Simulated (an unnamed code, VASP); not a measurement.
**Two plane-wave programs on CdS**

```
CELL_PARAMETERS angstrom
0.00000 2.93951 2.93951
2.93951 0.00000 2.93951
2.93951 2.93951 0.00000
ATOMIC_POSITIONS crystal
Cd 0.00000 0.00000 0.00000
S 0.25000 0.25000 0.25000
```

Alike in both runs: functional r2SCAN; k mesh 8 × 8 × 8; occupations gaussian, width 0.02 eV; no spin polarisation.

The unnamed code relaxed the structure, and its values are those at the end. VASP's run is a single point on that final structure, the one shown.

```csv
,VASP,unnamed code
version,VASP 6.6.1,unnamed code
potentials or method,"VASP PAW PBE potentials, release 64 (Cd, S)","scalar-relativistic, plane waves, PAW"
plane-wave cutoff (eV),550,500
valence electrons in the cell,18,26
```

```tsv
	VASP	unnamed code	unnamed code less VASP
gap on the k mesh at the Fermi level (eV)	1.54	1.54	0.000
least direct gap on the mesh (eV)	1.54	1.54	0.000
pressure (GPa)	0.3	0.0	-0.25
```

VASP's potentials were made for PBE, not for r2SCAN. The functional is the same, so the differences come from potentials, cutoffs and numerics. VASP's potentials hold 18 valence electrons a cell and the unnamed code's 26, so a difference there can come from the potentials and not from the codes.

How long it took:

- unnamed code: 10 s of wall time on 4 threads of an Intel Xeon Platinum 8488C (Sapphire Rapids), started by `dft run input.yaml --threads 4 --pin off --max-ram 12288MiB --backend cpu --events-out ev --progress --plain --runs-dir out`.

Each run was timed once on a shared host, so it is rough. The unnamed code's time covers its whole relaxation, of 4 steps. The unnamed code was a development build. These times show the scale of the cost.
